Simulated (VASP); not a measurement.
# TaN (Fm-3m) in VASP: single point with PBE

Aim: the single point of TaN with PBE.

All numbers are computed with VASP 6.6.1; they aren't measurements. Logs are shortened: lines on timing, memory, paths and dates and some standing lists are left out, and cuts for length are marked.

**1. The cell of the first run**

Symmetry: Fm-3m, No. 225, cubic system. The conventional cell has a = 4.416 Å, b = 4.416 Å, c = 4.416 Å, α = 90.00°, β = 90.00°, γ = 90.00°. Within 2.9 Å of Ta (site symmetry m-3m) lie 6 N at 2.21 Å. Within 2.9 Å of N (site symmetry m-3m) lie 6 Ta at 2.21 Å.

**2. Single point, PBE**

INCAR reads:

```
ALGO = Normal
EDIFF = 1E-6
ENCUT = 600
GGA = PE
GGA_COMPAT = F
ISIF = 2
ISMEAR = 1
LASPH = T
LCHARG = T
LELF = T
LREAL = F
LVHAR = T
LWAVE = F
NBANDS = 15
NELM = 120
PREC = Accurate
SIGMA = 0.1
```

KPOINTS reads:

```
k-points
0
Gamma
  15 15 15
```

POSCAR reads:

```
TaN
1.0
    0.0000000000      2.2078654389      2.2078654389
    2.2078654389      0.0000000000      2.2078654389
    2.2078654389      2.2078654389      0.0000000000
Ta N
1 1
Direct
    0.5000000000      0.5000000000      0.5000000000
    0.0000000000      0.0000000000      0.0000000000
```

Potentials or basis: VASP PAW PBE potentials, release 64 (Ta_pv, N).

On the command line:

```
$ cat potpaw_PBE.64/Ta_pv/POTCAR potpaw_PBE.64/N/POTCAR > POTCAR
$ mpirun -np 1 vasp_std > vasp.out
```

OUTCAR:

```text
EDIFF = 1E-6
   ENCUT = 600
   GGA = PE
   ISIF = 2
   ISMEAR = 1
   LASPH = T
   LREAL = F
   NELM = 120
   PREC = Accurate

 ion  position               nearest neighbor table
   1  0.500  0.500  0.500-   2 2.21   2 2.21   2 2.21   2 2.21   2 2.21   2 2.21
   2  0.000  0.000  0.000-   1 2.21   1 2.21   1 2.21   1 2.21   1 2.21   1 2.21

  LATTYP: Found a face centered cubic cell.
 ALAT       =     4.4157308778

  Lattice vectors:

 A1 = (   0.0000000000,   2.2078654389,   2.2078654389)
 A2 = (   2.2078654389,   0.0000000000,   2.2078654389)
 A3 = (   2.2078654389,   2.2078654389,   0.0000000000)

Analysis of symmetry for initial positions (statically):
=====================================================================
 Subroutine PRICEL returns:
 Original cell was already a primitive cell.

 Routine SETGRP: Setting up the symmetry group for a
 face centered cubic supercell.

 Subroutine GETGRP returns: Found 48 space group operations
 (whereof 48 operations were pure point group operations)
 out of a pool of 48 trial point group operations.

The static configuration has the point symmetry O_h .

Analysis of symmetry for dynamics (positions and initial velocities):
=====================================================================
 Subroutine PRICEL returns:
 Original cell was already a primitive cell.

 Routine SETGRP: Setting up the symmetry group for a
 face centered cubic supercell.

 Subroutine GETGRP returns: Found 48 space group operations
 (whereof 48 operations were pure point group operations)
 out of a pool of 48 trial point group operations.

The dynamic configuration has the point symmetry O_h .

 Subroutine INISYM returns: Found 48 space group operations
 (whereof 48 operations are pure point group operations),
 and found     1 'primitive' translations

----------------------------------------------------------------------------------------

                                     Primitive cell

  volume of cell :      21.5252

  direct lattice vectors                    reciprocal lattice vectors
     0.000000000  2.207865439  2.207865439    -0.226463077  0.226463077  0.226463077
     2.207865439  0.000000000  2.207865439     0.226463077 -0.226463077  0.226463077
     2.207865439  2.207865439  0.000000000     0.226463077  0.226463077 -0.226463077

  length of vectors
     3.122393248  3.122393248  3.122393248     0.392245555  0.392245555  0.392245555

  position of ions in fractional coordinates (direct lattice)
     0.500000000  0.500000000  0.500000000
[... 89 lines left out ...]
   NELECT =      16.0000    total number of electrons
   NUPDOWN=      -1.0000    fix difference up-down
   EMIN   =  10.00;   EMAX   =-10.00  energy-range for DOS
   EFERMI =   0.00;   METHOD = LEGACY
   ISMEAR =     1;   SIGMA  =   0.10  broadening in eV -4-tet -1-fermi 0-gaus
   EFERMI_NEDOS =   21; number of points for ismear=-14 and -15
   IALGO  =     38    algorithm
   IMIX   =      4    mixing-type and parameters
     AMIX     =   0.40;   BMIX     =  1.00
     AMIX_MAG =   1.60;   BMIX_MAG =  1.00
  volume/ion in A,a.u.               =      10.76        72.63
  Fermi-wavevector in a.u.,A,eV,Ry     =   1.482970  2.802406 29.921914  2.199199
  Thomas-Fermi vector in A             =   2.596689
   LORBIT       =      0    0 simple, 1 ext, 2 COOP (PROOUT), +10 PAW based schemes
   GGA     = PE    functional components
   LHFCALC =     F    Hartree Fock is set to
   AEXX    =    0.0000 exact exchange contribution
   IVDW    =     0    specifies the selected vdW correction
   LEPSILON=     F    determine dielectric tensor
   LRPA    =     F    only Hartree local field effects (RPA)
 non-spin polarized calculation
 Methfessel and Paxton  Order N= 1 SIGMA  =   0.10
  energy-cutoff  :      600.00
  volume of cell :       21.53
 maximum number of plane-waves:       745
 NGX is ok and might be reduce to    28

 number of electron      15.9999999 magnetization

 Free energy of the ion-electron system (eV)
  ---------------------------------------------------
  ext. energy  EPLUGINS =         0.00000000
  ---------------------------------------------------
  free energy    TOTEN  =       -21.83372517 eV

  energy without entropy =      -21.83415873  energy(sigma->0) =      -21.83386969

 E-fermi :   9.3966     XC(G=0): -13.3704

 val. band max:        9.3755809687   @ k =   0.2000   0.1333   0.0000
 cond. band min:       9.4353998489   @ k =   0.2000   0.1333   0.0000
 fundamental gap:      0.0598188802
 Fermi energy:         9.3965968324

 k-point     1 :       0.0000    0.0000    0.0000
  band No.  band energies     occupation
      1     -26.3960      2.00000
      2     -26.3960      2.00000
      3     -26.3960      2.00000
      4      -9.3548      2.00000
      5       5.6170      2.00000
      6       5.6170      2.00000
      7       5.6170      2.00000
      8       7.3346      2.00000
      9       7.3346      2.00000
     10       7.3346      2.00000
     11       9.4677      0.07298
     12       9.4677      0.07297
     13      10.8224     -0.00000
     14      18.8086      0.00000
[... 401 lines left out ...]
      2     -26.4634      2.00000
      3     -26.4550      2.00000
      4      -8.5553      2.00000
      5       2.3383      2.00000
      6       4.3902      2.00000
      7       4.5498      2.00000
      8       6.5500      2.00000
      9       9.3756      1.34714
     10       9.4354      0.39485
     11      10.3814     -0.00000
     12      11.2621     -0.00000
     13      14.5496      0.00000
     14      21.3857      0.00000
     15      21.7387      0.00000

 [... further k-points ...]

------------------------ aborting loop because EDIFF is reached ----------------------------------------

  FORCE on cell =-STRESS in cart. coord.  units (eV):
  Direction    XX          YY          ZZ          XY          YZ          ZX
  --------------------------------------------------------------------------------------
  -------------------------------------------------------------------------------------
  Total        0.1180452      0.1180452      0.1180452     -0.0000000      0.0000000     -0.0000000
  in kB        8.7864017      8.7864017      8.7864017     -0.0000000      0.0000000     -0.0000000
  external PRESSURE =       8.7864017 kB  Pullay stress =       0.0000000 kB

 VOLUME and BASIS-vectors are now :
 -----------------------------------------------------------------------------
  energy-cutoff  :      600.00
  volume of cell :       21.53
      direct lattice vectors                 reciprocal lattice vectors
     0.000000000  2.207865439  2.207865439    -0.226463077  0.226463077  0.226463077
     2.207865439  0.000000000  2.207865439     0.226463077 -0.226463077  0.226463077
     2.207865439  2.207865439  0.000000000     0.226463077  0.226463077 -0.226463077

 POSITION                                       TOTAL-FORCE (eV/Angst)
 -----------------------------------------------------------------------------------
      2.20787      2.20787      2.20787         0.000000      0.000000     -0.000000
      0.00000      0.00000      0.00000        -0.000000     -0.000000      0.000000
 -----------------------------------------------------------------------------------
    total drift:                                0.000000      0.000000      0.000000

  FREE ENERGIE OF THE ION-ELECTRON SYSTEM (eV)
  ---------------------------------------------------
  free  energy   TOTEN  =       -21.8337251701 eV

  energy  without entropy=      -21.8341587318  energy(sigma->0) =      -21.83386969
```

stdout:

```text
POSCAR found type information on POSCAR TaN
 POSCAR found :  2 types and       2 ions
 scaLAPACK will be used
 LDA part: xc-table for (Slater+PW92), standard interpolation
 POSCAR, INCAR and KPOINTS ok, starting setup
 FFT: planning ... GRIDC
 FFT: planning ... GRID_SOFT
 FFT: planning ... GRID
 WAVECAR not read
 entering main loop
```

Run time: 98 s. Hardware: 1 thread of Intel Xeon 8481C, shared host; peak memory 0.19 GiB.

What came out:

```
Free energy            : -21.8337 eV
Pressure               : 0.9 GPa
Band gap on the k mesh : zero (bands 8 and 9 overlap by 3.85 eV)
```

Levels at points of the mesh, in eV from the Fermi level:
| k point | band 5 | band 6 | band 7 | band 8 | band 9 | band 10 | band 11 | band 12 |
| --- | --- | --- | --- | --- | --- | --- | --- | --- |
| (0.00, 0.00, 0.00) | -3.78 | -3.78 | -3.78 | -2.06 | -2.06 | -2.06 | 0.07 | 0.07 |

Caveat: spin-orbit coupling is left out, which moves the levels of the heavy elements.

The gap in the log of VASP goes by the Fermi energy; the results here count the filled bands.